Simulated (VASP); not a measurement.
Wanted: the native input for a VASP 6.6.1 run.

| Item | Value |
| --- | --- |
| Task | single point |
| Functional | PBE |
| Potentials or basis | VASP PAW PBE potentials, release 64 (Ca_sv, Os, C) |
| Cutoff | 520 eV |
| k mesh | 6 × 6 × 4 |
| Occupations | gaussian, width 0.1 eV |
| Spin | no spin polarisation |
| Dipole correction | no |
| Further INCAR settings | ALGO = Normal; EDIFF = 1e-06; NBANDS = 21 |

The structure of CaOsC2 lies in POSCAR:

```
CaOsC2
1.0
    3.4632578702      0.0000000000      0.0000000000
   -1.7316289351      2.9992692954      0.0000000000
    0.0000000000      0.0000000000      6.0611382893
Ca Os C
1 1 2
Direct
    0.0000000000      0.0000000000      0.0000000000
    0.3333333333      0.6666666667      0.5000000000
    0.0000000000      0.0000000000      0.3821785110
    0.0000000000      0.0000000000      0.6178214890
```

These files were run (other wordings do the same):

INCAR

```
SYSTEM = CaOsC2
  PREC = Accurate
  ENCUT = 520
  EDIFF = 1E-6
  ISMEAR = 0
  SIGMA = 0.1
  LREAL = .False.
  LASPH = .True.
  NELM = 80
  ALGO = Normal
  ISIF = 2
  LWAVE = .False.
  LCHARG = .False.
  GGA = PE
  NBANDS = 21
```

KPOINTS

```
Automatic mesh
0
Gamma
  6 6 4
  0 0 0
```

Potentials or basis: VASP PAW PBE potentials, release 64 (Ca_sv, Os, C).

The run is started by

```console
$ cat potpaw_PBE.64/Ca_sv/POTCAR potpaw_PBE.64/Os/POTCAR potpaw_PBE.64/C/POTCAR > POTCAR
$ mpirun -np 1 vasp_std > vasp.out
```

It gave:

```yaml
Pressure: 0.9 GPa
Largest_force: 0.106 eV/Å
Band_gap_on_the_k_mesh: zero (bands 13 and 14 overlap by 0.33 eV)
```

Caveat: spin-orbit coupling is left out, which moves the levels of the heavy elements.

It took 29 s on 1 thread of Intel Xeon 8481C, on a shared host, peak memory 0.2 GiB.
